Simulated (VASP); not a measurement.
Here is a VASP 6.6.1 calculation.

INCAR

```
PREC = Accurate ; ENCUT = 500
EDIFF = 1E-6 ; ISMEAR = 0
SIGMA = 0.1 ; LREAL = False
LASPH = True ; NELM = 120
ALGO = Normal ; ISIF = 2
LWAVE = False ; LCHARG = False
GGA = PS ; NBANDS = 10
GGA_COMPAT = False
```

KPOINTS

```
regular mesh
0
Gamma
  12 12 12
```

The input POSCAR:

```
Cs
1.0
   -2.8291205984      2.8291205984      2.8291205984
    2.8291205984     -2.8291205984      2.8291205984
    2.8291205984      2.8291205984     -2.8291205984
Cs
1
Direct
    0.0000000000      0.0000000000      0.0000000000
```

Potentials or basis: VASP PAW PBE potentials, release 64 (Cs_sv).

Run with:

```sh
$ cat potpaw_PBE.64/Cs_sv/POTCAR > POTCAR
$ mpirun -np 1 vasp_std > vasp.out
```

(1) Estimate the band gap on the k mesh.

(2) Estimate the pressure.

Answers

(1) zero (an odd number of electrons rules out a gap without spin polarisation).

(2) 0.5 GPa.

Caveat: the PAW data sets were made with another functional, which shifts forces and pressure a little; spin-orbit coupling is left out, which moves the levels of the heavy elements.

The PBEsol single point behind this took 22 s of wall time on one MPI rank of Intel Xeon 8481C. The host was shared with other jobs, which can slow a run.
